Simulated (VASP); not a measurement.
NiH2Cl, 4 atoms in the cell. Symmetry: Amm2, No. 38, orthorhombic system. The conventional cell has a = 4.108 Å, b = 5.260 Å, c = 5.352 Å, α = 90.00°, β = 90.00°, γ = 90.00°. Ni (site symmetry mm2) has 2 H at 1.65 Å and 2 Cl at 2.17 Å within 2.2 Å. H (site symmetry m) has 1 H at 0.84 Å within 1.1 Å. Within 2.9 Å of Cl (site symmetry mm2) lie 2 Ni at 2.17 Å. The cell was generated, and may not be a known phase.

| Property | Result |
| --- | --- |
| Program | VASP 6.6.1 |
| Task | relaxation of cell and atoms |
| Functional | PBE |
| Potentials or basis | VASP PAW PBE potentials, release 64 (Ni, H, Cl) |
| Cutoff | 600 eV |
| k mesh | 4 × 4 × 4 |
| Occupations | gaussian, width 0.1 eV |
| Spin | collinear spin, ferromagnetic start |
| Starting moments | [2.0, 0.0, 0.0, 0.0] μB |
| Dipole correction | no |
| Further INCAR settings | ALGO = Normal; EDIFF = 1e-06; IBRION = 2; EDIFFG = -0.04; NSW = 90; ISIF = 3 |

Potentials or basis: VASP PAW PBE potentials, release 64 (Ni, H, Cl).

Run with:

```bash
$ cat potpaw_PBE.64/Ni/POTCAR potpaw_PBE.64/H/POTCAR potpaw_PBE.64/Cl/POTCAR > POTCAR
$ mpirun -np 1 vasp_std > vasp.out
```

Hardware: 1 thread of Intel Xeon 8259CL (shared host).

Q: How long does it take, and how much memory?

A: Run time: 8.8 min on 1 thread of Intel Xeon 8259CL (shared host), peak memory 0.23 GiB. Counts: scf iterations 152, k points 21, ion steps 17.
